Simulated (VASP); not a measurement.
# HfN (Fm-3m) in VASP: single point with PBEsol

Aim: the single point of HfN with PBEsol.

Everything below comes from runs of VASP 6.6.1. Logs are shortened: lines on timing, memory, paths and dates and some standing lists are left out, and cuts for length are marked.

## Step 1: The cell of the first run

The structure is cubic, space group Fm-3m (No. 225). Conventional cell: a = 4.533 Å, b = 4.533 Å, c = 4.533 Å, α = 90.00°, β = 90.00°, γ = 90.00°. Hf (site symmetry m-3m) has 6 N at 2.27 Å within 3.0 Å. Within 3.0 Å of N (site symmetry m-3m) lie 6 Hf at 2.27 Å.

## Step 2: Single point, PBEsol

Contents of INCAR:

```
PREC = Accurate
ENCUT = 600
EDIFF = 1E-6
ISMEAR = 0
SIGMA = 0.05
LREAL = False
LASPH = True
NELM = 120
ALGO = Normal
ISIF = 2
LWAVE = False
LCHARG = False
GGA = PS
NBANDS = 14
GGA_COMPAT = False
```

Contents of KPOINTS:

```
regular mesh
0
Gamma
  14 14 14
```

Contents of POSCAR:

```
HfN
1.0
    0.0000000000      2.2665065634      2.2665065634
    2.2665065634      0.0000000000      2.2665065634
    2.2665065634      2.2665065634      0.0000000000
Hf N
1 1
Direct
    0.5000000000      0.5000000000      0.5000000000
    0.0000000000      0.0000000000      0.0000000000
```

Potentials or basis: VASP PAW PBE potentials, release 64 (Hf_pv, N).

The run is started by

```bash
> cat potpaw_PBE.64/Hf_pv/POTCAR potpaw_PBE.64/N/POTCAR > POTCAR
> mpirun -np 1 vasp_std > vasp.out
```

OUTCAR:

```text
PREC = Accurate
   ENCUT = 600
   EDIFF = 1E-6
   ISMEAR = 0
   LREAL = False
   LASPH = True
   NELM = 120
   ISIF = 2
   GGA = PS

 ion  position               nearest neighbor table
   1  0.500  0.500  0.500-   2 2.27   2 2.27   2 2.27   2 2.27   2 2.27   2 2.27
   2  0.000  0.000  0.000-   1 2.27   1 2.27   1 2.27   1 2.27   1 2.27   1 2.27

  LATTYP: Found a face centered cubic cell.
 ALAT       =     4.5330131268

  Lattice vectors:

 A1 = (   0.0000000000,   2.2665065634,   2.2665065634)
 A2 = (   2.2665065634,   0.0000000000,   2.2665065634)
 A3 = (   2.2665065634,   2.2665065634,   0.0000000000)

Analysis of symmetry for initial positions (statically):
=====================================================================
 Subroutine PRICEL returns:
 Original cell was already a primitive cell.

 Routine SETGRP: Setting up the symmetry group for a
 face centered cubic supercell.

 Subroutine GETGRP returns: Found 48 space group operations
 (whereof 48 operations were pure point group operations)
 out of a pool of 48 trial point group operations.

The static configuration has the point symmetry O_h .

Analysis of symmetry for dynamics (positions and initial velocities):
=====================================================================
 Subroutine PRICEL returns:
 Original cell was already a primitive cell.

 Routine SETGRP: Setting up the symmetry group for a
 face centered cubic supercell.

 Subroutine GETGRP returns: Found 48 space group operations
 (whereof 48 operations were pure point group operations)
 out of a pool of 48 trial point group operations.

The dynamic configuration has the point symmetry O_h .

 Subroutine INISYM returns: Found 48 space group operations
 (whereof 48 operations are pure point group operations),
 and found     1 'primitive' translations

----------------------------------------------------------------------------------------

                                     Primitive cell

  volume of cell :      23.2863

  direct lattice vectors                    reciprocal lattice vectors
     0.000000000  2.266506563  2.266506563    -0.220603817  0.220603817  0.220603817
     2.266506563  0.000000000  2.266506563     0.220603817 -0.220603817  0.220603817
     2.266506563  2.266506563  0.000000000     0.220603817  0.220603817 -0.220603817

  length of vectors
     3.205324321  3.205324321  3.205324321     0.382097020  0.382097020  0.382097020

  position of ions in fractional coordinates (direct lattice)
     0.500000000  0.500000000  0.500000000
     0.000000000  0.000000000  0.000000000

  ion indices of the primitive-cell ions
   primitive index   ion index
                 1           1
                 2           2

----------------------------------------------------------------------------------------

 KPOINTS: regular mesh

Automatic generation of k-mesh.
 Grid dimensions read from file:
 generate k-points for:   14   14   14

 Generating k-lattice:

  Cartesian coordinates                     Fractional coordinates (reciprocal lattice)
    -0.015757416  0.015757416  0.015757416     0.071428571  0.000000000  0.000000000
     0.015757416 -0.015757416  0.015757416     0.000000000  0.071428571  0.000000000
     0.015757416  0.015757416 -0.015757416     0.000000000  0.000000000  0.071428571

  Length of vectors
     0.027292644  0.027292644  0.027292644

  Shift w.r.t. Gamma in fractional coordinates (k-lattice)
     0.000000000  0.000000000  0.000000000

 Subroutine IBZKPT returns following result:
 ===========================================

 Found    104 irreducible k-points:

 Following reciprocal coordinates:
            Coordinates               Weight
  0.000000  0.000000  0.000000      1.000000
  0.071429  0.000000  0.000000      8.000000
  0.142857  0.000000  0.000000      8.000000
  0.214286  0.000000  0.000000      8.000000
  0.285714  0.000000  0.000000      8.000000
  0.357143  0.000000  0.000000      8.000000
[... 16 lines left out ...]
  0.214286  0.142857  0.000000     24.000000
  0.285714  0.142857  0.000000     24.000000
 [... further k-points ...]
   k-points           NKPTS =    104   k-points in BZ     NKDIM =    104   number of bands    NBANDS=     14
   number of dos      NEDOS =    301   number of ions     NIONS =      2
   total plane-waves  NPLWV =  21952
   dimension x,y,z NGX =    28 NGY =   28 NGZ =   28
   dimension x,y,z NGXF=    56 NGYF=   56 NGZF=   56
   ions per type =               1   1
   NGX,Y,Z   is equivalent  to a cutoff of  14.52, 14.52, 14.52 a.u.
   NGXF,Y,Z  is equivalent  to a cutoff of  29.04, 29.04, 29.04 a.u.
 SYSTEM =  unknown system
   PREC   = accura    normal or accurate (medium, high low for compatibility)
   ISTART =      0    job   : 0-new  1-cont  2-samecut
   ICHARG =      2    charge: 1-file 2-atom 10-const
   ISPIN  =      1    spin polarized calculation?
   LNONCOLLINEAR =      F non collinear calculations
   LSORBIT =      F    spin-orbit coupling
   LASPH  =      T    aspherical Exc in radial PAW
   ENCUT  =  600.0 eV  44.10 Ry    6.64 a.u.   6.40  6.40  6.40*2*pi/ulx,y,z
   NELM   =    120;   NELMIN=  2; NELMDL= -5     # of ELM steps
   EDIFF  = 0.1E-05   stopping-criterion for ELM
   LREAL  =      F    real-space projection
   EDIFFG = 0.1E-04   stopping-criterion for IOM
   NSW    =      0    number of steps for IOM
   IBRION =     -1    ionic relax: 0-MD 1-quasi-New 2-CG
   NFREE  =      0    steps in history (QN), initial steepest desc. (CG)
   ISIF   =      2    stress and relaxation
   ISYM   =      2    0-nonsym 1-usesym 2-fastsym
   POTIM  = 0.5000    time-step for ionic-motion
   TEBEG  =    0.0;   TEEND  =   0.0 temperature during run
   PSTRESS=    0.0 pullay stress
   NELECT =      15.0000    total number of electrons
   NUPDOWN=      -1.0000    fix difference up-down
   EMIN   =  10.00;   EMAX   =-10.00  energy-range for DOS
   EFERMI =   0.00;   METHOD = LEGACY
   ISMEAR =     0;   SIGMA  =   0.05  broadening in eV -4-tet -1-fermi 0-gaus
   EFERMI_NEDOS =   21; number of points for ismear=-14 and -15
   IALGO  =     38    algorithm
   IMIX   =      4    mixing-type and parameters
     AMIX     =   0.40;   BMIX     =  1.00
     AMIX_MAG =   1.60;   BMIX_MAG =  1.00
  volume/ion in A,a.u.               =      11.64        78.57
  Fermi-wavevector in a.u.,A,eV,Ry     =   1.413855  2.671799 27.197863  1.998987
  Thomas-Fermi vector in A             =   2.535458
   LORBIT       =      0    0 simple, 1 ext, 2 COOP (PROOUT), +10 PAW based schemes
   GGA     = PS    functional components
   LHFCALC =     F    Hartree Fock is set to
   AEXX    =    0.0000 exact exchange contribution
   IVDW    =     0    specifies the selected vdW correction
   LEPSILON=     F    determine dielectric tensor
   LRPA    =     F    only Hartree local field effects (RPA)
 non-spin polarized calculation
 Gauss-broadening in eV      SIGMA  =   0.05
  energy-cutoff  :      600.00
  volume of cell :       23.29
 maximum number of plane-waves:       793
 NGX is ok and might be reduce to    28

 number of electron      15.0000001 magnetization

 Free energy of the ion-electron system (eV)
  ---------------------------------------------------
  ext. energy  EPLUGINS =         0.00000000
  ---------------------------------------------------
  free energy    TOTEN  =       -22.97605925 eV

  energy without entropy =      -22.97494042  energy(sigma->0) =      -22.97549984

 E-fermi :   8.0996     XC(G=0): -12.8418

 val. band max:        8.0770233319   @ k =   0.5000   0.2143   0.0000
 cond. band min:       8.1110607403   @ k =   0.1429   0.0000   0.0000
 fundamental gap:      0.0340374084
 Fermi energy:         8.0996329123

 k-point     1 :       0.0000    0.0000    0.0000
  band No.  band energies     occupation
      1     -22.9901      2.00000
      2     -22.9901      2.00000
      3     -22.9901      2.00000
      4      -9.2679      2.00000
      5       5.1401      2.00000
      6       5.1401      2.00000
      7       5.1401      2.00000
      8       7.7447      2.00000
      9       7.7447      2.00000
     10       7.7447      2.00000
     11       9.8275      0.00000
     12      10.0296      0.00000
     13      10.0296      0.00000
     14      17.6245      0.00000

 k-point     2 :       0.0714    0.0000    0.0000
  band No.  band energies     occupation
      1     -23.0410      2.00000
      2     -22.9943      2.00000
      3     -22.9943      2.00000
      4      -9.1510      2.00000
      5       4.6169      2.00000
      6       4.8378      2.00000
      7       4.8378      2.00000
      8       7.8852      2.00000
      9       7.9183      2.00000
     10       7.9183      2.00000
     11      10.2084      0.00000
     12      10.4228      0.00000
     13      10.4228      0.00000
     14      18.0209      0.00000

 k-point     3 :       0.1429    0.0000    0.0000
  band No.  band energies     occupation
      1     -23.1807      2.00000
      2     -23.0063      2.00000
      3     -23.0063      2.00000
      4      -8.8191      2.00000
      5       3.5138      2.00000
      6       4.1779      2.00000
      7       4.1779      2.00000
      8       8.1111      0.74652
      9       8.3657      0.00000
     10       8.3657      0.00000
     11      11.1286      0.00000
     12      11.4107      0.00000
     13      11.4107      0.00000
     14      19.0945      0.00000
[... 324 lines left out ...]
 k-point    23 :       0.2143    0.1429    0.0000
  band No.  band energies     occupation
      1     -23.2920      2.00000
      2     -23.0746      2.00000
      3     -23.0650      2.00000
      4      -8.4202      2.00000
      5       2.0491      2.00000
      6       4.1152      2.00000
      7       4.2639      2.00000
      8       6.7343      2.00000
      9       9.8592      0.00000
     10       9.9090      0.00000
     11      10.9210      0.00000
     12      10.9284      0.00000
     13      14.5132      0.00000
     14      20.3174      0.00000

 k-point    24 :       0.2857    0.1429    0.0000
  band No.  band energies     occupation
      1     -23.4609      2.00000
      2     -23.0990      2.00000
      3     -23.0843      2.00000
      4      -8.0114      2.00000
      5       1.4085      2.00000
      6       3.3623      2.00000
      7       3.7425      2.00000
      8       7.0546      2.00000
      9      10.4710      0.00000
     10      10.5929      0.00000
     11      11.8810      0.00000
     12      11.9968      0.00000
     13      15.5206      0.00000
     14      20.3096      0.00000

 [... further k-points ...]

------------------------ aborting loop because EDIFF is reached ----------------------------------------

  FORCE on cell =-STRESS in cart. coord.  units (eV):
  Direction    XX          YY          ZZ          XY          YZ          ZX
  --------------------------------------------------------------------------------------
  -------------------------------------------------------------------------------------
  Total       -1.1513296     -1.1513296     -1.1513296      0.0000000     -0.0000000      0.0000000
  in kB      -79.2153463    -79.2153463    -79.2153463      0.0000000     -0.0000000      0.0000000
  external PRESSURE =     -79.2153463 kB  Pullay stress =       0.0000000 kB

 VOLUME and BASIS-vectors are now :
 -----------------------------------------------------------------------------
  energy-cutoff  :      600.00
  volume of cell :       23.29
      direct lattice vectors                 reciprocal lattice vectors
     0.000000000  2.266506563  2.266506563    -0.220603817  0.220603817  0.220603817
     2.266506563  0.000000000  2.266506563     0.220603817 -0.220603817  0.220603817
     2.266506563  2.266506563  0.000000000     0.220603817  0.220603817 -0.220603817

 POSITION                                       TOTAL-FORCE (eV/Angst)
 -----------------------------------------------------------------------------------
      2.26651      2.26651      2.26651         0.000000      0.000000     -0.000000
      0.00000      0.00000      0.00000        -0.000000     -0.000000      0.000000
 -----------------------------------------------------------------------------------
    total drift:                                0.000000      0.000000      0.000000

  FREE ENERGIE OF THE ION-ELECTRON SYSTEM (eV)
  ---------------------------------------------------
  free  energy   TOTEN  =       -22.9760592510 eV

  energy  without entropy=      -22.9749404249  energy(sigma->0) =      -22.97549984
```

Run time: 50 s. Hardware: 1 thread of Intel Xeon (Emerald Rapids), shared host; peak memory 0.19 GiB.

What came out:

| Property | Result |
| --- | --- |
| Free energy | -22.9761 eV |
| Pressure | -7.9 GPa |
| Band gap on the k mesh | zero (an odd number of electrons rules out a gap without spin polarisation) |

Caveat: the cell stands under tension; the PAW data sets were made with another functional, which shifts forces and pressure a little; spin-orbit coupling is left out, which moves the levels of the heavy elements; an odd number of electrons without spin polarisation forces a metal; a magnetic or distorted state may lie lower.

The gap in the log of VASP goes by the Fermi energy; the results here count the filled bands.